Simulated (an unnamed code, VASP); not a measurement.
# One calculation of Rb3AlAs2, two programs

```
CELL_PARAMETERS angstrom
5.53144 0.00000 0.00000
-2.76572 4.79037 0.00000
0.00000 0.00000 8.58363
ATOMIC_POSITIONS crystal
Rb 0.33333 0.66667 0.50000
Rb 0.66667 0.33333 0.50000
Rb 0.00000 0.00000 0.00000
Al 0.00000 0.00000 0.50000
As 0.00000 0.00000 0.70934
As 0.00000 0.00000 0.29066
```

Alike in both runs: task relaxation of cell and atoms; functional PBE; k mesh 6 × 6 × 2; occupations gaussian, width 0.1 eV; no spin polarisation.

|  | VASP | unnamed code |
| --- | --- | --- |
| version | VASP 6.6.1 | unnamed code |
| potentials or method | VASP PAW PBE potentials, release 64 (Rb_sv, Al, As), cutoff 600 eV | scalar-relativistic, plane waves, PAW |
| valence electrons in the cell | 40 | 60 |

The unnamed code gave:

| Item | Value |
| --- | --- |
| gap on the k mesh at the Fermi level, each at its own relaxed structure (eV) | 0.70 |
| relaxed volume (Å³/atom) | 63.44 |
| relaxed length of the cell vector where the two differ most in proportion (Å) | 6.359 |

Estimate VASP's values.

gap on the k mesh at the Fermi level, each at its own relaxed structure (eV): 0.66; relaxed volume (Å³/atom): 65.43; relaxed length of the cell vector where the two differ most in proportion (Å): 6.433.

VASP's potentials hold 40 valence electrons a cell and the unnamed code's 60, so a difference there can come from the potentials and not from the codes.

Noted on VASP's run: the volume moved by over 15 %.

How long it took:

|  | VASP | unnamed code |
| --- | --- | --- |
| wall time | not given | 187 s |
| run on | 1 core | 1 thread |
| processor | Intel Xeon 6975P-C (Granite Rapids) | Arm Neoverse N1 |
| launch command | `mpirun -np 1 vasp_std > vasp.out` | `dft run input.yaml --threads 1 --pin off --max-ram 2560MiB --backend cpu --events-out ev --progress --plain --runs-dir out` |

Each run was timed once on a shared host, so it is rough. The unnamed code's time covers its whole relaxation, of 12 steps. The unnamed code was a development build.
